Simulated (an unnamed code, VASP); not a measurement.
## Two plane-wave programs on TaN

INCAR

```
ALGO     = Normal         # electronic algorithm
EDIFF    = 1E-6           # SCF threshold, eV
ENCUT    = 600            # plane-wave cutoff, eV
GGA      = PE             # functional
GGA_COMPAT= False        
ISIF     = 2              # what is computed and relaxed
ISMEAR   = 0              # smearing method
LASPH    = True           # aspherical terms in the spheres
LCHARG   = False          # write CHGCAR
LREAL    = False          # projectors in reciprocal space
LWAVE    = False          # write WAVECAR
NBANDS   = 15             # bands
NELM     = 120            # most SCF steps
PREC     = Accurate       # precision mode
SIGMA    = 0.1            # smearing width, eV
```

The input KPOINTS:

```
k-points
0
Gamma
  6 6 6
```

File POSCAR:

```
TaN
1.0
    3.0661663133      0.0000000000      0.0000000000
   -1.5330831567      2.6553779196      0.0000000000
    0.0000000000      0.0000000000      3.0585096797
Ta N
1 1
Direct
    0.6666666700      0.3333333300      0.0000000000
    0.0000000000      0.0000000000      0.5000000000
```

Input for the unnamed code:

```yaml
crystal:
  lattice:
    - [3.0661663133, 0.0, 0.0]
    - [-1.5330831567, 2.6553779196, 0.0]
    - [0.0, 0.0, 3.0585096797]
  atoms:
    - { symbol: Ta, position: [0.66666667, 0.33333333, 0.0] }
    - { symbol: "N", position: [0.0, 0.0, 0.5] }
basis:
  ecutwfc: 420
kpoints:
  mp_grid: { grid: [6, 6, 6] }
hamiltonian:
  xc: pbe
scf:
  occupations: { method: gaussian, width: 0.1 }
output:
  forces: true
  stress: true
  eigenvalues: true
```

Alike in both runs: task single point; functional PBE; k mesh 6 × 6 × 6; occupations gaussian, width 0.1 eV; no spin polarisation.

```csv
,VASP,unnamed code
version,VASP 6.6.1,unnamed code
potentials or method,"VASP PAW PBE potentials, release 64 (Ta_pv, N), cutoff 600 eV","scalar-relativistic, plane waves, PAW"
valence electrons in the cell,16,18
```

The unnamed code gave:

| Property | Result |
| --- | --- |
| gap on the k mesh at the Fermi level (eV) | none |
| pressure (GPa) | -33.4 |
| traceless stress, the component that is largest in VASP (GPa) | -7.36 |

**Question.** What did VASP give for the same quantities?

**Answer.** gap on the k mesh at the Fermi level (eV): none; pressure (GPa): -33.2; traceless stress, the component that is largest in VASP (GPa): -7.31.

A gap of «none» marks a metal or a gap that the smearing closes. Both programs put the cell under strong tension, so it lies far from rest at this level. The functional is the same, so the differences come from potentials, cutoffs and numerics. VASP's potentials hold 16 valence electrons a cell and the unnamed code's 18, so a difference there can come from the potentials and not from the codes.

The k mesh is coarse, so the values compare programs but aren't converged. Spin-orbit coupling is off throughout. Noted on VASP's run: the cell as given lies far from equilibrium.

Run times:

- unnamed code: 2 s of wall time on 1 thread (processor not recorded), started by `dft run input.yaml --threads 1 --pin off --max-ram 1331MiB --backend cpu --events-out ev --progress --plain --runs-dir out`.

Each time is that of a single run on a shared host, so it is rough. A run may also have computed things that aren't shown. The unnamed code was a development build. These times show the scale of the cost.
